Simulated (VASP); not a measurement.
# CsCaH3 (Pm-3m) in VASP: further runs

The runs below take CsCaH3 through single point, with LDA.

All numbers are computed with VASP 6.6.1; they aren't measurements. Logs are shortened: lines on timing, memory, paths and dates and some standing lists are left out, and cuts for length are marked.

### Step 1. The cell of the first run

It takes space group Pm-3m (No. 221, cubic). Conventional cell: a = 4.580 Å, b = 4.580 Å, c = 4.580 Å, α = 90.00°, β = 90.00°, γ = 90.00°. Within 4.3 Å of Cs (site symmetry m-3m) lie 12 H at 3.24 Å and 8 Ca at 3.97 Å. Within 3.0 Å of Ca (site symmetry m-3m) lie 6 H at 2.29 Å. Within 3.0 Å of H (site symmetry 4/mmm) lie 2 Ca at 2.29 Å.

### Step 2. Single point, LDA

File INCAR:

```
SYSTEM = CsCaH3
PREC = Accurate
ENCUT = 500
EDIFF = 1E-6
ISMEAR = 0
SIGMA = 0.01
LREAL = .False.
LASPH = .True.
NELM = 120
ALGO = Normal
ISIF = 2
LWAVE = .False.
LCHARG = .False.
GGA = CA
NBANDS = 19
GGA_COMPAT = .False.
```

File KPOINTS:

```
regular mesh
0
Gamma
  4 4 4
  0 0 0
```

File POSCAR:

```
CsCaH3
1.0
    4.5797381529      0.0000000000      0.0000000000
    0.0000000000      4.5797381529      0.0000000000
    0.0000000000      0.0000000000      4.5797381529
Cs Ca H
1 1 3
Direct
    0.0000000000      0.0000000000      0.0000000000
    0.5000000000      0.5000000000      0.5000000000
    0.5000000000      0.0000000000      0.5000000000
    0.0000000000      0.5000000000      0.5000000000
    0.5000000000      0.5000000000      0.0000000000
```

Potentials or basis: VASP PAW LDA potentials, release 64 (Cs_sv, Ca_sv, H).

Command:

```sh
cat potpaw_LDA.64/Cs_sv/POTCAR potpaw_LDA.64/Ca_sv/POTCAR potpaw_LDA.64/H/POTCAR > POTCAR
mpirun -np 1 vasp_std > vasp.out
```

OUTCAR:

```text
SYSTEM = CsCaH3
   PREC = Accurate
   ENCUT = 500
   EDIFF = 1E-6
   ISMEAR = 0
   LREAL = .False.
   LASPH = .True.
   NELM = 120
   ISIF = 2
   GGA = CA

 ion  position               nearest neighbor table
   1  0.000  0.000  0.000-
   2  0.500  0.500  0.500-
   3  0.500  0.000  0.500-
   4  0.000  0.500  0.500-
   5  0.500  0.500  0.000-

  LATTYP: Found a simple cubic cell.
 ALAT       =     4.5797381529

  Lattice vectors:

 A1 = (   4.5797381529,   0.0000000000,   0.0000000000)
 A2 = (   0.0000000000,   4.5797381529,   0.0000000000)
 A3 = (   0.0000000000,   0.0000000000,   4.5797381529)

Analysis of symmetry for initial positions (statically):
=====================================================================
 Subroutine PRICEL returns:
 Original cell was already a primitive cell.

 Routine SETGRP: Setting up the symmetry group for a
 simple cubic supercell.

 Subroutine GETGRP returns: Found 48 space group operations
 (whereof 48 operations were pure point group operations)
 out of a pool of 48 trial point group operations.

The static configuration has the point symmetry O_h .

Analysis of symmetry for dynamics (positions and initial velocities):
=====================================================================
 Subroutine PRICEL returns:
 Original cell was already a primitive cell.

 Routine SETGRP: Setting up the symmetry group for a
 simple cubic supercell.

 Subroutine GETGRP returns: Found 48 space group operations
 (whereof 48 operations were pure point group operations)
 out of a pool of 48 trial point group operations.

The dynamic configuration has the point symmetry O_h .

 Subroutine INISYM returns: Found 48 space group operations
 (whereof 48 operations are pure point group operations),
 and found     1 'primitive' translations

----------------------------------------------------------------------------------------

                                     Primitive cell

  volume of cell :      96.0554

  direct lattice vectors                    reciprocal lattice vectors
     4.579738153  0.000000000  0.000000000     0.218353095  0.000000000  0.000000000
     0.000000000  4.579738153  0.000000000     0.000000000  0.218353095  0.000000000
     0.000000000  0.000000000  4.579738153     0.000000000  0.000000000  0.218353095

  length of vectors
     4.579738153  4.579738153  4.579738153     0.218353095  0.218353095  0.218353095

  position of ions in fractional coordinates (direct lattice)
     0.000000000  0.000000000  0.000000000
     0.500000000  0.500000000  0.500000000
     0.500000000  0.000000000  0.500000000
     0.000000000  0.500000000  0.500000000
     0.500000000  0.500000000  0.000000000

  ion indices of the primitive-cell ions
   primitive index   ion index
                 1           1
                 2           2
                 3           3
                 4           4
                 5           5

----------------------------------------------------------------------------------------

 KPOINTS: regular mesh

Automatic generation of k-mesh.
 Grid dimensions read from file:
 generate k-points for:    4    4    4

 Generating k-lattice:

  Cartesian coordinates                     Fractional coordinates (reciprocal lattice)
     0.054588274  0.000000000  0.000000000     0.250000000  0.000000000  0.000000000
     0.000000000  0.054588274  0.000000000     0.000000000  0.250000000  0.000000000
     0.000000000  0.000000000  0.054588274     0.000000000  0.000000000  0.250000000

  Length of vectors
     0.054588274  0.054588274  0.054588274

  Shift w.r.t. Gamma in fractional coordinates (k-lattice)
     0.000000000  0.000000000  0.000000000

 Subroutine IBZKPT returns following result:
 ===========================================

 Found     10 irreducible k-points:

 Following reciprocal coordinates:
            Coordinates               Weight
  0.000000  0.000000  0.000000      1.000000
  0.250000  0.000000  0.000000      6.000000
  0.500000  0.000000  0.000000      3.000000
  0.250000  0.250000  0.000000     12.000000
  0.500000  0.250000  0.000000     12.000000
  0.500000  0.500000  0.000000      3.000000
  0.250000  0.250000  0.250000      8.000000
  0.500000  0.250000  0.250000     12.000000
  0.500000  0.500000  0.250000      6.000000
  0.500000  0.500000  0.500000      1.000000
   k-points           NKPTS =     10   k-points in BZ     NKDIM =     10   number of bands    NBANDS=     19
   number of dos      NEDOS =    301   number of ions     NIONS =      5
   total plane-waves  NPLWV =  46656
   dimension x,y,z NGX =    36 NGY =   36 NGZ =   36
   dimension x,y,z NGXF=    72 NGYF=   72 NGZF=   72
   ions per type =               1   1   3
   NGX,Y,Z   is equivalent  to a cutoff of  13.07, 13.07, 13.07 a.u.
   NGXF,Y,Z  is equivalent  to a cutoff of  26.14, 26.14, 26.14 a.u.
 SYSTEM =  CsCaH3
   PREC   = accura    normal or accurate (medium, high low for compatibility)
   ISTART =      0    job   : 0-new  1-cont  2-samecut
   ICHARG =      2    charge: 1-file 2-atom 10-const
   ISPIN  =      1    spin polarized calculation?
   LNONCOLLINEAR =      F non collinear calculations
   LSORBIT =      F    spin-orbit coupling
   LASPH  =      T    aspherical Exc in radial PAW
   ENCUT  =  500.0 eV  36.75 Ry    6.06 a.u.   8.35  8.35  8.35*2*pi/ulx,y,z
   NELM   =    120;   NELMIN=  2; NELMDL= -5     # of ELM steps
   EDIFF  = 0.1E-05   stopping-criterion for ELM
   LREAL  =      F    real-space projection
   EDIFFG = 0.1E-04   stopping-criterion for IOM
   NSW    =      0    number of steps for IOM
   IBRION =     -1    ionic relax: 0-MD 1-quasi-New 2-CG
   NFREE  =      0    steps in history (QN), initial steepest desc. (CG)
   ISIF   =      2    stress and relaxation
   ISYM   =      2    0-nonsym 1-usesym 2-fastsym
   POTIM  = 0.5000    time-step for ionic-motion
   TEBEG  =    0.0;   TEEND  =   0.0 temperature during run
   PSTRESS=    0.0 pullay stress
   NELECT =      22.0000    total number of electrons
   NUPDOWN=      -1.0000    fix difference up-down
   EMIN   =  10.00;   EMAX   =-10.00  energy-range for DOS
   EFERMI =   0.00;   METHOD = LEGACY
   ISMEAR =     0;   SIGMA  =   0.01  broadening in eV -4-tet -1-fermi 0-gaus
   EFERMI_NEDOS =   21; number of points for ismear=-14 and -15
   IALGO  =     38    algorithm
   IMIX   =      4    mixing-type and parameters
     AMIX     =   0.40;   BMIX     =  1.00
     AMIX_MAG =   1.60;   BMIX_MAG =  1.00
  volume/ion in A,a.u.               =      19.21       129.64
  Fermi-wavevector in a.u.,A,eV,Ry     =   1.001633  1.892811 13.650285  1.003268
  Thomas-Fermi vector in A             =   2.134067
   LORBIT       =      0    0 simple, 1 ext, 2 COOP (PROOUT), +10 PAW based schemes
   GGA     = CA    functional components
   LHFCALC =     F    Hartree Fock is set to
   AEXX    =    0.0000 exact exchange contribution
   IVDW    =     0    specifies the selected vdW correction
   LEPSILON=     F    determine dielectric tensor
   LRPA    =     F    only Hartree local field effects (RPA)
 non-spin polarized calculation
 Gauss-broadening in eV      SIGMA  =   0.01
  energy-cutoff  :      500.00
  volume of cell :       96.06
 maximum number of plane-waves:      2469
 NGX is ok and might be reduce to    36

 number of electron      22.0000004 magnetization

 Free energy of the ion-electron system (eV)
  ---------------------------------------------------
  ext. energy  EPLUGINS =         0.00000000
  ---------------------------------------------------
  free energy    TOTEN  =       -15.91903466 eV

  energy without entropy =      -15.91903466  energy(sigma->0) =      -15.91903466

 E-fermi :  -0.3014     XC(G=0):  -8.4900

 val. band max:       -0.3821979275   @ k =   0.5000   0.5000   0.0000
 cond. band min:       2.3769687423   @ k =   0.5000   0.5000   0.0000
 fundamental gap:      2.7591666698
 Fermi energy:        -0.3014322506

 k-point     1 :       0.0000    0.0000    0.0000
  band No.  band energies     occupation
      1     -38.8789      2.00000
      2     -20.5335      2.00000
      3     -20.1917      2.00000
      4     -20.1917      2.00000
      5     -20.1917      2.00000
      6      -7.2523      2.00000
[... 11 lines left out ...]
     18       6.8672      0.00000
     19       6.8672      0.00000

 k-point     2 :       0.2500    0.0000    0.0000
  band No.  band energies     occupation
      1     -38.8785      2.00000
      2     -20.5361      2.00000
      3     -20.1909      2.00000
      4     -20.1909      2.00000
      5     -20.1898      2.00000
      6      -7.5757      2.00000
[... 11 lines left out ...]
     18       5.7725      0.00000
     19       6.8844      0.00000

 k-point     3 :       0.5000    0.0000    0.0000
  band No.  band energies     occupation
      1     -38.8780      2.00000
      2     -20.5397      2.00000
      3     -20.1901      2.00000
      4     -20.1901      2.00000
      5     -20.1869      2.00000
      6      -7.8505      2.00000
[... 11 lines left out ...]
     18       5.3818      0.00000
     19       6.2822      0.00000

 k-point     4 :       0.2500    0.2500    0.0000
  band No.  band energies     occupation
      1     -38.8780      2.00000
      2     -20.5245      2.00000
      3     -20.2057      2.00000
      4     -20.1901      2.00000
      5     -20.1884      2.00000
      6      -7.5573      2.00000
[... 11 lines left out ...]
     18       6.1799      0.00000
     19       6.7686      0.00000

 k-point     5 :       0.5000    0.2500    0.0000
  band No.  band energies     occupation
      1     -38.8776      2.00000
      2     -20.5137      2.00000
      3     -20.2049      2.00000
      4     -20.2017      2.00000
      5     -20.1894      2.00000
      6      -7.7631      2.00000
[... 11 lines left out ...]
     18       6.7165      0.00000
     19       7.2562      0.00000

 k-point     6 :       0.5000    0.5000    0.0000
  band No.  band energies     occupation
      1     -38.8772      2.00000
      2     -20.4845      2.00000
      3     -20.2196      2.00000
      4     -20.2196      2.00000
      5     -20.1887      2.00000
      6      -7.6712      2.00000
[... 11 lines left out ...]
     18       8.2636      0.00000
     19       8.3197      0.00000

 k-point     7 :       0.2500    0.2500    0.2500
  band No.  band energies     occupation
      1     -38.8776      2.00000
      2     -20.5093      2.00000
      3     -20.2047      2.00000
      4     -20.2047      2.00000
      5     -20.1915      2.00000
      6      -7.5234      2.00000
[... 11 lines left out ...]
     18       6.6914      0.00000
     19       6.6914      0.00000

 k-point     8 :       0.5000    0.2500    0.2500
  band No.  band energies     occupation
      1     -38.8772      2.00000
      2     -20.4941      2.00000
      3     -20.2094      2.00000
      4     -20.2042      2.00000
      5     -20.2038      2.00000
      6      -7.6958      2.00000
[... 11 lines left out ...]
     18       6.5674      0.00000
     19       7.5372      0.00000

 k-point     9 :       0.5000    0.5000    0.2500
  band No.  band energies     occupation
      1     -38.8767      2.00000
      2     -20.4731      2.00000
      3     -20.2185      2.00000
      4     -20.2185      2.00000
      5     -20.2031      2.00000
      6      -7.6257      2.00000
[... 11 lines left out ...]
     18       7.4726      0.00000
     19       8.2158      0.00000

 k-point    10 :       0.5000    0.5000    0.5000
  band No.  band energies     occupation
      1     -38.8763      2.00000
      2     -20.4616      2.00000
      3     -20.2175      2.00000
      4     -20.2175      2.00000
      5     -20.2175      2.00000
      6      -7.5784      2.00000
[... 11 lines left out ...]
     18       8.3299      0.00000
     19       8.3299      0.00000

------------------------ aborting loop because EDIFF is reached ----------------------------------------

  FORCE on cell =-STRESS in cart. coord.  units (eV):
  Direction    XX          YY          ZZ          XY          YZ          ZX
  --------------------------------------------------------------------------------------
  -------------------------------------------------------------------------------------
  Total       -1.0688466     -1.0688466     -1.0688466      0.0000000      0.0000000     -0.0000000
  in kB      -17.8280564    -17.8280564    -17.8280564      0.0000000      0.0000000     -0.0000000
  external PRESSURE =     -17.8280564 kB  Pullay stress =       0.0000000 kB

 VOLUME and BASIS-vectors are now :
 -----------------------------------------------------------------------------
  energy-cutoff  :      500.00
  volume of cell :       96.06
      direct lattice vectors                 reciprocal lattice vectors
     4.579738153  0.000000000  0.000000000     0.218353095  0.000000000  0.000000000
     0.000000000  4.579738153  0.000000000     0.000000000  0.218353095  0.000000000
     0.000000000  0.000000000  4.579738153     0.000000000  0.000000000  0.218353095

 POSITION                                       TOTAL-FORCE (eV/Angst)
 -----------------------------------------------------------------------------------
      0.00000      0.00000      0.00000         0.000000      0.000000      0.000000
      2.28987      2.28987      2.28987         0.000000      0.000000      0.000000
      2.28987      0.00000      2.28987         0.000000      0.000000      0.000000
      0.00000      2.28987      2.28987         0.000000      0.000000      0.000000
      2.28987      2.28987      0.00000         0.000000      0.000000      0.000000
 -----------------------------------------------------------------------------------
    total drift:                                0.000000      0.000000      0.000000

  FREE ENERGIE OF THE ION-ELECTRON SYSTEM (eV)
  ---------------------------------------------------
  free  energy   TOTEN  =       -15.9190346606 eV

  energy  without entropy=      -15.9190346606  energy(sigma->0) =      -15.91903466
```

It took 27 s on 1 thread of Intel Xeon 8259CL, shared host; peak memory 0.18 GiB.

What came out:

* Free energy: -15.9190 eV
* Pressure: -1.8 GPa
* Band gap on the k mesh: 2.76 eV

Levels at points of the mesh, in eV from the valence-band top:
| k point | band 7 | band 8 | band 9 | band 10 | band 11 | band 12 | band 13 | band 14 | band 15 | band 16 |
| --- | --- | --- | --- | --- | --- | --- | --- | --- | --- | --- |
| (0.00, 0.00, 0.00) | -6.87 | -6.87 | -2.89 | -0.76 | -0.76 | 5.37 | 5.37 | 5.37 | 6.30 | 6.30 |
| (0.50, 0.00, 0.00) | -6.83 | -6.83 | -1.25 | -0.93 | -0.46 | 4.64 | 5.18 | 5.18 | 5.38 | 5.38 |
| (0.50, 0.50, 0.00) | -7.29 | -6.78 | -1.59 | 0.00 | 0.00 | 2.76 | 4.19 | 4.19 | 5.07 | 5.86 |
| (0.50, 0.50, 0.50) | -7.20 | -7.20 | -0.66 | -0.66 | -0.66 | 4.48 | 4.48 | 4.48 | 4.90 | 5.90 |

Caveat: spin-orbit coupling is left out, which moves the levels of the heavy elements.

(Part 1 of 2 ends here.)
